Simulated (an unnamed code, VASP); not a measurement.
# One calculation of CsH, two programs

```
Cs H
1.0
    -0.15940    3.18800    3.18800
     3.02860    0.00000    3.02860
     3.18800    3.18800   -0.15940
Cs H
1 1
Direct
  0.00000 0.00000 0.00000
  0.50000 0.50000 0.50000
```

Change from the starting cell: strain -0.1000 x Voigt [0, 0, 0, 0, 1, 0], atoms carried along.

Alike in both runs: task single point; functional r2SCAN; k mesh 6 × 6 × 6; occupations gaussian, width 0.05 eV; no spin polarisation.

|  | VASP | unnamed code |
| --- | --- | --- |
| version | VASP 6.6.1 | unnamed code |
| potentials or method | VASP PAW PBE potentials, release 64 (Cs_sv, H) | scalar-relativistic, plane waves, PAW |
| plane-wave cutoff (eV) | 520 | 500 |
| valence electrons in the cell | 10 | 10 |

The unnamed code gave:

```
gap on the k mesh at the Fermi level (eV)                     : 2.65
least direct gap on the mesh (eV)                             : 2.66
pressure (GPa)                                                : 0.0
traceless stress, the component that is largest in VASP (GPa) : 0.48
```

Task: Estimate VASP's values.

Result: gap on the k mesh at the Fermi level (eV): 2.63; least direct gap on the mesh (eV): 2.64; pressure (GPa): 0.0; traceless stress, the component that is largest in VASP (GPa): 0.49.

VASP's potentials were made for PBE, not for r2SCAN.

Neither program's run includes spin-orbit coupling.

Run times:

|  | VASP | unnamed code |
| --- | --- | --- |
| wall time | not given | 6.4 s |
| run on | 1 core | 1 thread |
| processor | AMD EPYC 7R13 (Zen 3) | Arm Neoverse V1 |
| launch command | `mpirun -np 1 vasp_std > vasp.out` | `dft run input.yaml --threads 1 --pin off --max-ram 2560MiB --backend cpu --events-out ev --progress --plain --runs-dir out` |

Each time is that of a single run on a host shared with other jobs, which can slow it. A time includes anything else that the run computed. The unnamed code was a development build.
